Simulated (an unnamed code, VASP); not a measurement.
## Two plane-wave programs on ScPd

INCAR

```
PREC     = Accurate       # precision mode
ENCUT    = 470            # plane-wave cutoff, eV
EDIFF    = 1E-8           # SCF threshold, eV
ISMEAR   = -1             # smearing method
SIGMA    = 0.05           # smearing width, eV
LREAL    = F              # projectors in reciprocal space
LASPH    = T              # aspherical terms in the spheres
NELM     = 120            # most SCF steps
ALGO     = Normal         # electronic algorithm
ISIF     = 2              # what is computed and relaxed
LWAVE    = F              # write WAVECAR
LCHARG   = F              # write CHGCAR
GGA      = CA             # functional
LEFG     = T            
NBANDS   = 22             # bands
GGA_COMPAT= F
```

Contents of KPOINTS:

```
Automatic mesh
0
Gamma
  9 9 9
```

Contents of POSCAR:

```
ScPd
1.0
    3.2830000000      0.0000000000      0.0000000000
    0.0000000000      3.2830000000      0.0000000000
    0.0000000000      0.0000000000      3.2830000000
Sc Pd
1 1
Direct
    0.3950000000      0.3950000000      0.3950000000
    0.1050000000      0.1050000000      0.1050000000
```

Input for the unnamed code:

```yaml
crystal:
  lattice:
    - [3.283, 0.0, 0.0]
    - [0.0, 3.283, 0.0]
    - [0.0, 0.0, 3.283]
  atoms:
    - { symbol: Sc, position: [0.395, 0.395, 0.395] }
    - { symbol: Pd, position: [0.105, 0.105, 0.105] }
kpoints:
  mp_grid: { grid: [9, 9, 9] }
scf:
  occupations: { method: fermi_dirac, width: 0.05 }
hamiltonian:
  xc: lda
  pseudopotentials: { kind: paw }
output:
  forces: true
  stress: true
  eigenvalues: true
  efg: { contact_densities: true }
  populations: true
```

Change from the starting cell: shortest bond scaled by 0.58, PAW files.

Alike in both runs: task electric field gradients; functional LDA; k mesh 9 × 9 × 9; occupations fermi-dirac, width 0.05 eV; no spin polarisation.

|  | VASP | unnamed code |
| --- | --- | --- |
| version | VASP 6.6.1 | unnamed code |
| potentials or method | VASP PAW LDA potentials, release 64 (Sc_sv, Pd_sv_GW) | PAW with the unnamed code's default frozen-core files, scalar-relativistic |
| plane-wave cutoff (eV) | 470 | 420 |
| valence electrons in the cell | 29 | 29 |

VASP gave:

- rms of the force components (eV/Å): 19.104
- size of Vzz on the site where it differs most (V/Å²): 39.4

Which values does the unnamed code return?

rms of the force components (eV/Å): 16.720; size of Vzz on the site where it differs most (V/Å²): 75.4.

LDA's correlation is that of Perdew and Zunger in VASP and of Perdew and Wang (1992) in the unnamed code. Atom by atom the forces differ by 2.384 eV/Å (rms over components).

Noted on VASP's run: the cell as given lies far from equilibrium.

Cost of the runs:

- unnamed code: 5.4 s of wall time on 1 thread of an Intel Xeon Platinum 8488C (Sapphire Rapids), started by `dft run input.yaml --threads 1 --pin off --max-ram 2048MiB --backend cpu --events-out ev --progress --plain --runs-dir out`.

Each time is that of a single run on a shared host, so it is rough. A time includes anything else that the run computed. The unnamed code was a development build.
